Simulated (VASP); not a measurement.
**KSrZrSbO6: single point with r2SCAN**

The system is KSrZrSbO6.

```
Zr K O Sb Sr
1.0
     4.05625    0.00000   -4.05625
    -4.05625    0.00000   -4.05625
     0.00000    8.11250    0.00000
Zr K O Sb Sr
2 2 12 2 2
Direct
  0.00000 0.00000 0.00000
  0.50000 0.50000 0.50000
  0.50000 0.00000 0.75000
  0.00000 0.50000 0.25000
  0.25623 0.74377 0.00000
  0.75623 0.24377 0.50000
  0.74377 0.25623 0.00000
  0.24377 0.75623 0.50000
  0.50000 0.50000 0.75623
  0.00000 0.00000 0.25623
  0.50000 0.50000 0.24377
  0.00000 0.00000 0.74377
  0.74377 0.74377 0.00000
  0.24377 0.24377 0.50000
  0.25623 0.25623 0.00000
  0.75623 0.75623 0.50000
  0.50000 0.50000 0.00000
  0.00000 0.00000 0.50000
  0.50000 0.00000 0.25000
  0.00000 0.50000 0.75000
```

```json
{"Program": "VASP 6.6.1", "Task": "single point", "Functional": "r2SCAN", "Potentials or basis": "VASP PAW PBE potentials, release 64 (Zr_sv, K_sv, O, Sb, Sr_sv)", "Cutoff": "520 eV", "k mesh": "4 × 4 × 2", "Occupations": "gaussian, width 0.02 eV", "Spin": "no spin polarisation", "Dipole correction": "no", "Further INCAR settings": "LREAL = Auto; ALGO = Normal; EDIFF = 1e-06; NBANDS = 88"}
```

```
Pressure               : 0.4 GPa
Largest force          : 0.005 eV/Å
Band gap on the k mesh : 4.11 eV
```

Forces on the atoms (eV/Å):
```
Zr   0.000  0.000  0.000
Zr   0.000  0.000  0.000
K    0.000  0.000  0.000
K    0.000  0.000  0.000
O   -0.002  0.000  0.000
O   -0.002  0.000  0.000
O    0.002  0.000  0.000
O    0.002  0.000  0.000
O    0.000 -0.005  0.000
O    0.000 -0.005  0.000
O    0.000  0.005  0.000
O    0.000  0.005  0.000
O    0.000  0.000 -0.002
O    0.000  0.000 -0.002
O    0.000  0.000  0.002
O    0.000  0.000  0.002
Sb   0.000  0.000  0.000
Sb   0.000  0.000  0.000
Sr   0.000  0.000  0.000
Sr   0.000  0.000  0.000
```

Levels at points of the mesh, in eV from the valence-band top:
```csv
k point,band 69,band 70,band 71,band 72,band 73,band 74,band 75,band 76
"(0.00, 0.00, 0.00)",-0.05,0.00,0.00,0.00,4.11,4.71,5.02,5.02
"(0.50, 0.00, 0.00)",-0.61,-0.61,-0.40,-0.40,5.35,5.35,5.49,5.49
"(0.50, 0.50, 0.00)",-1.12,-1.12,-0.05,-0.05,4.11,4.11,5.36,5.36
"(0.00, 0.00, 0.50)",-0.55,-0.55,-0.03,-0.03,5.06,5.06,5.19,5.19
"(0.50, 0.00, 0.50)",-0.61,-0.61,-0.45,-0.45,5.28,5.28,5.44,5.44
"(0.50, 0.50, 0.50)",-0.61,-0.61,-0.44,-0.44,4.74,4.74,5.63,5.63
```

Wall time 20 min on 1 thread of Intel(R) Xeon(R) Platinum 8259CL CPU @ 2.50GHz (Skylake/Cascade Lake), on a shared host, peak memory 0.51 GiB.

Caveat: the PAW data sets were made with another functional, which shifts forces and pressure a little; spin-orbit coupling is left out, which moves the levels of the heavy elements. A k mesh can miss the band edges.
